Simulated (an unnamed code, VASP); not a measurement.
# SiC4 in VASP and in the unnamed code

```
CELL_PARAMETERS angstrom
2.46992 0.00000 0.00000
-1.23496 2.13901 0.00000
0.00000 0.00000 26.65492
ATOMIC_POSITIONS crystal
Si 0.66667 0.33333 0.16749
Si 0.33333 0.66667 0.83251
C 0.66667 0.33333 0.00000
C 0.66667 0.33333 0.33523
C 0.66667 0.33333 0.50000
C 0.66667 0.33333 0.66476
C 0.33333 0.66667 0.00000
C 0.33333 0.66667 0.33524
C 0.33333 0.66667 0.50000
C 0.33333 0.66667 0.66477
```

Alike in both runs: functional PBE; k mesh 18 × 18 × 2; occupations gaussian, width 0.1 eV; no spin polarisation.

The unnamed code relaxed the structure, and its values are those at the end. VASP's run is a single point on that final structure, the one shown.

|  | VASP | unnamed code |
| --- | --- | --- |
| version | VASP 6.6.1 | unnamed code |
| potentials or method | VASP PAW PBE potentials, release 64 (Si, C) | scalar-relativistic, plane waves, PAW |
| plane-wave cutoff (eV) | 520 | 420 |
| valence electrons in the cell | 40 | 40 |

|  | VASP | unnamed code | unnamed code less VASP |
| --- | --- | --- | --- |
| gap on the k mesh at the Fermi level (eV) | none | none | - |
| pressure (GPa) | 0.2 | 0.0 | -0.20 |

A gap of «none» marks a metal or a gap that the smearing closes.

Time and hardware:

|  | VASP | unnamed code |
| --- | --- | --- |
| wall time | not given | 6.2 min |
| run on | 1 core | 1 thread |
| processor | Intel Xeon 6975P-C (Granite Rapids) | Intel Xeon at 2.7 GHz |
| launch command | `mpirun -np 1 vasp_std > vasp.out` | `dft run input.yaml --threads 1 --pin off --max-ram 2560MiB --backend cpu --events-out ev --progress --plain --runs-dir out` |

Each run was timed once on a host shared with other jobs, which can slow it. The unnamed code's time covers its whole relaxation, of 17 steps. The unnamed code was a development build. These times show the scale of the cost.
